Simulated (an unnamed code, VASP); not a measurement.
## Two plane-wave programs on BAs

INCAR

```
SYSTEM = BAs
ALGO = Normal
EDIFF = 1E-6
EDIFFG = -0.01
ENCUT = 600
GGA = RE
IBRION = 2
ISIF = 3
ISMEAR = -1
LASPH = .TRUE.
LCHARG = .FALSE.
LREAL = .FALSE.
LWAVE = .FALSE.
NELM = 60
NSW = 60
PREC = Accurate
SIGMA = 0.05
```

The input KPOINTS:

```
k-points
0
G
  12 8 6
  0 0 0
```

Contents of POSCAR:

```
BAs
1.0
    2.1275493300      0.0000000000      0.0000000000
    0.0000000000      3.1740629400      0.0000000000
    0.0000000000      0.0000000000      4.9509801800
B As
1 1
Direct
    0.0000000000      0.5000000000      0.0000000000
    0.5000000000      0.5000000000      0.5000000000
```

input.yaml

```yaml
crystal:
  lattice:
    - [2.12754933, 0.0, 0.0]
    - [0.0, 3.17406294, 0.0]
    - [0.0, 0.0, 4.95098018]
  atoms:
    - { symbol: B, position: [0.0, 0.5, 0.0] }
    - { symbol: As, position: [0.5, 0.5, 0.5] }
hamiltonian:
  xc: revpbe
  pseudopotentials: { kind: paw }
kpoints:
  mp_grid: { grid: [12, 8, 6] }
scf:
  occupations: { method: fermi_dirac, width: 0.05 }
output:
  forces: true
  stress: true
  eigenvalues: true
relax:
  f_tol: 0.01
  max_steps: 40
  cell: { stress_tol: 0.05 }
```

Alike in both runs: task relaxation of cell and atoms; functional revPBE; k mesh 12 × 8 × 6; occupations fermi-dirac, width 0.05 eV; no spin polarisation.

|  | VASP | unnamed code |
| --- | --- | --- |
| version | VASP 6.6.1 | unnamed code |
| potentials or method | VASP PAW PBE potentials, release 64 (B, As) | unnamed-code PAW |
| plane-wave cutoff (eV) | 600 | 420 |
| valence electrons in the cell | 8 | 18 |

```tsv
	VASP	unnamed code	unnamed code less VASP
gap on the k mesh at the Fermi level, each at its own relaxed structure (eV)	none	none	-
relaxed volume (Å³/atom)	13.18	13.16	-0.020
relaxed cell length with the largest relative difference (Å)	3.176	3.173	-0.0028
```

VASP's potentials were made for PBE, not for revPBE. A gap of «none» marks a metal or a gap that the smearing closes. VASP's potentials hold 8 valence electrons a cell and the unnamed code's 18, so a difference there can come from the potentials and not from the codes.

Noted on VASP's run: the volume moved by over 15 %. Noted on the unnamed code's run: the volume moved by over 15 %; the plane-wave basis is chosen anew once the cell has moved, so the energies of steps on either side of that aren't comparable.

Cost of the runs:

- unnamed code: 34 s of wall time on 2 threads of an AMD EPYC 7R32 (Zen 2), started by `dft run input.yaml --threads 2 --pin off --max-ram 5632MiB --backend cpu --events-out ev --progress --plain --runs-dir out`.

Each run was timed once on a host shared with other jobs, which can slow it. The unnamed code's time covers its whole relaxation, of 22 steps. The unnamed code was a development build. These times show the scale of the cost.
